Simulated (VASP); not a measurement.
InSb, 2 atoms in the cell. It takes space group R3m (No. 160, trigonal). Conventional cell: a = 4.638 Å, b = 4.638 Å, c = 11.531 Å, α = 90.00°, β = 90.00°, γ = 120.00°. Within 3.8 Å of In (site symmetry 3m) lie 4 Sb at 2.85 to 2.87 Å. Within 3.8 Å of Sb (site symmetry 3m) lie 4 In at 2.85 to 2.87 Å.  This cell differs from its parent crystal: strain along [111] +1.5%.

- Program: VASP 6.6.1
- Task: single point
- Functional: r2SCAN
- Potentials or basis: VASP PAW PBE potentials, release 64 (In_d, Sb)
- Cutoff: 520 eV
- k mesh: 6 × 6 × 6
- Occupations: fermi-dirac, width 0.02 eV
- Spin: no spin polarisation
- Dipole correction: no
- Further INCAR settings: ALGO = Normal; EDIFF = 1e-07; NBANDS = 16

Potentials or basis: VASP PAW PBE potentials, release 64 (In_d, Sb).

The run is started by

```sh
$ cat potpaw_PBE.64/In_d/POTCAR potpaw_PBE.64/Sb/POTCAR > POTCAR
$ cp INCAR.step1 INCAR
$ mpirun -np 1 vasp_std > vasp.out
$ cp INCAR.step2 INCAR
$ mpirun -np 1 vasp_std > vasp.out
```

Hardware: 1 thread of Intel Xeon 8259CL, with other jobs on the host.

Question: Estimate the wall time of this run.

Answer: Run time: 4.4 min on 1 thread of Intel Xeon 8259CL (shared host), peak memory 0.23 GiB. Counts: k points 32.
